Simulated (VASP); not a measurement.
A run of VASP 6.6.1:

File INCAR:

```
SYSTEM = HfN
ALGO     = Normal         ! electronic algorithm
EDIFF    = 1E-6           ! SCF threshold, eV
ENCUT    = 520            ! plane-wave cutoff, eV
ISIF     = 2              ! what is computed and relaxed
ISMEAR   = 0              ! smearing method
LASPH    = .True.         ! aspherical terms in the spheres
LCHARG   = .False.        ! write CHGCAR
LREAL    = .False.        ! projectors in reciprocal space
LWAVE    = .False.        ! write WAVECAR
NBANDS   = 14             ! bands
NELM     = 100            ! most SCF steps
PREC     = Accurate       ! precision mode
SIGMA    = 0.15           ! smearing width, eV
```

File KPOINTS:

```
k-points
0
Gamma
  16 16 16
  0 0 0
```

Contents of POSCAR:

```
HfN
1.0
    0.0000000000      2.2400250750      2.4548220000
    2.6696189250      0.0000000000      2.4548220000
    2.6696189250      2.2400250750      0.0000000000
Hf N
1 1
Direct
    0.0000000000      0.0000000000      0.0000000000
    0.7500000000      0.7500000000      0.7500000000
```

Potentials or basis: VASP PAW LDA potentials, release 64 (Hf_pv, N).

The run is started by

```console
$ cat potpaw_LDA.64/Hf_pv/POTCAR potpaw_LDA.64/N/POTCAR > POTCAR
$ mpirun -np 1 vasp_std > vasp.out
```

Hardware: 1 thread of Intel(R) Xeon(R) Platinum 8375C CPU @ 2.90GHz (Ice Lake), with other jobs on the host.

Q: Estimate the wall time of this run.

A: Run time: 5.5 min on 1 thread of Intel(R) Xeon(R) Platinum 8375C CPU @ 2.90GHz (Ice Lake) (shared host), peak memory 0.36 GiB. Counts: scf iterations 13, k points 621.
